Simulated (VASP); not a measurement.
Wanted: the native input for a VASP 6.6.1 run.

```yaml
Task: single point
Functional: r2SCAN
Potentials_or_basis: VASP PAW PBE potentials, release 64 (Pt, Br)
Cutoff: 550 eV
k_mesh: 6 × 6 × 4
Occupations: gaussian, width 0.1211 eV
Spin: no spin polarisation
Dipole_correction: no
Further_INCAR_settings: ALGO = Normal; EDIFF = 1e-06; NBANDS = 16
```

PtBr:

```xyz
2
Lattice="3.3224 0.0000 0.0000 0.0000 3.3224 0.0000 0.0000 0.0000 3.4225" Properties=species:S:1:pos:R:3 pbc="T T T"
Pt    1.6612    1.6612    1.7113
Br    0.0000    0.0000    0.0000
```

These files were run (other wordings do the same):

POSCAR

```
PtBr
1.0
    3.3223513771      0.0000000000      0.0000000000
    0.0000000000      3.3223513771      0.0000000000
    0.0000000000      0.0000000000      3.4225373049
Pt Br
1 1
Direct
    0.5000000000      0.5000000000      0.5000000000
    0.0000000000      0.0000000000      0.0000000000
```

INCAR.step1

```
SYSTEM = PtBr
  ALGO = Normal
  EDIFF = 1E-5
  ENCUT = 550
  GGA = PE
  GGA_COMPAT = .FALSE.
  ISMEAR = 0
  LASPH = .TRUE.
  LCHARG = .FALSE.
  LREAL = .FALSE.
  LWAVE = .TRUE.
  NBANDS = 16
  NELM = 120
  PREC = Accurate
  SIGMA = 0.1211
```

INCAR.step2

```
SYSTEM = PtBr
  ALGO = Normal
  EDIFF = 1E-6
  ENCUT = 550
  GGA_COMPAT = .FALSE.
  ISIF = 2
  ISMEAR = 0
  ISTART = 1
  LASPH = .TRUE.
  LCHARG = .FALSE.
  LMIXTAU = .TRUE.
  LREAL = .FALSE.
  LWAVE = .FALSE.
  METAGGA = R2SCAN
  NBANDS = 16
  NELM = 120
  PREC = Accurate
  SIGMA = 0.1211
```

KPOINTS

```
k-points
0
G
  6 6 4
  0 0 0
```

Potentials or basis: VASP PAW PBE potentials, release 64 (Pt, Br).

Run with:

```bash
$ cat potpaw_PBE.64/Pt/POTCAR potpaw_PBE.64/Br/POTCAR > POTCAR
$ cp INCAR.step1 INCAR
$ mpirun -np 1 vasp_std > vasp.out
$ cp INCAR.step2 INCAR
$ mpirun -np 1 vasp_std > vasp.out
```

Results of the run:

```yaml
Pressure: 0.1 GPa
Band_gap_on_the_k_mesh: zero (an odd number of electrons rules out a gap without spin polarisation)
```

Caveat: the k points lie up to 0.46 Å⁻¹ apart, too coarse for converged energies and pressures of a metal; the PAW data sets were made with another functional, which shifts forces and pressure a little; spin-orbit coupling is left out, which moves the levels of the heavy elements; an odd number of electrons without spin polarisation forces a metal; a magnetic or distorted state may lie lower.

Wall time 68 s on 1 thread of Intel(R) Xeon(R) Processor (Emerald Rapids), on a shared host, peak memory 0.18 GiB.
